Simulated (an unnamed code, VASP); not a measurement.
NaCl in VASP and in the unnamed code

POSCAR

```
NaCl
1.0
    0.0000000000      2.7940632177      2.7940632177
    2.7940632177      0.0000000000      2.7940632177
    2.7940632177      2.7940632177      0.0000000000
Na Cl
1 1
Direct
    0.0000000000      0.0000000000      0.0000000000
    0.5000000000      0.5000000000      0.5000000000
```

The input INCAR.step1:

```
PREC = Accurate ; ENCUT = 550
ISMEAR = 0 ; SIGMA = 0.04
LREAL = False ; LASPH = True
NELM = 120 ; NBANDS = 14
GGA = PE ; ALGO = Normal
EDIFF = 1E-5 ; LWAVE = True
LCHARG = False ; GGA_COMPAT = False
```

The input INCAR.step2:

```
PREC = Accurate ; ENCUT = 550
EDIFF = 1E-6 ; ISMEAR = 0
SIGMA = 0.04 ; LREAL = False
LASPH = True ; NELM = 120
ALGO = Normal ; ISIF = 2
LWAVE = False ; LCHARG = False
METAGGA = R2SCAN ; LMIXTAU = True
NBANDS = 14 ; ISTART = 1
GGA_COMPAT = False
```

The input KPOINTS:

```
Automatic mesh
0
Gamma
  4 4 4
```

Input for the unnamed code:

```yaml
crystal:
  lattice:
    - [0.0, 2.7940632177, 2.7940632177]
    - [2.7940632177, 0.0, 2.7940632177]
    - [2.7940632177, 2.7940632177, 0.0]
  atoms:
    - { symbol: Na, position: [0.0, 0.0, 0.0] }
    - { symbol: Cl, position: [0.5, 0.5, 0.5] }
basis:
  ecutwfc: 500
kpoints:
  mp_grid: { grid: [4, 4, 4] }
hamiltonian:
  xc: r2scan
scf:
  occupations: { method: gaussian, width: 0.04 }
output:
  forces: true
  stress: true
  eigenvalues: true
```

Alike in both runs: task single point; functional r2SCAN; k mesh 4 × 4 × 4; occupations gaussian, width 0.04 eV; no spin polarisation.

|  | VASP | unnamed code |
| --- | --- | --- |
| version | VASP 6.6.1 | unnamed code |
| potentials or method | VASP PAW PBE potentials, release 64 (Na_pv, Cl) | scalar-relativistic, plane waves, PAW |
| plane-wave cutoff (eV) | 550 | 500 |
| valence electrons in the cell | 14 | 16 |

|  | VASP | unnamed code | unnamed code less VASP |
| --- | --- | --- | --- |
| gap on the k mesh at the Fermi level (eV) | 6.04 | 6.01 | -0.023 |
| least direct gap on the mesh (eV) | 6.04 | 6.01 | -0.023 |
| pressure (GPa) | 0.2 | 0.3 | +0.17 |

VASP's potentials were made for PBE, not for r2SCAN. VASP's potentials hold 14 valence electrons a cell and the unnamed code's 16, so a difference there can come from the potentials and not from the codes.

The k mesh is coarse, so the values compare programs but aren't converged.

Run times:

|  | VASP | unnamed code |
| --- | --- | --- |
| wall time | not given | 5.3 s |
| run on | 1 core | 1 thread |
| processor | Intel Xeon 8259CL | not recorded |
| launch command | `mpirun -np 1 vasp_std > vasp.out` | `dft run input.yaml --threads 1 --pin off --max-ram 1331MiB --backend cpu --events-out ev --progress --plain --runs-dir out` |

Each run was timed once on a shared host, so it is rough. A time includes anything else that the run computed. The unnamed code was a development build.
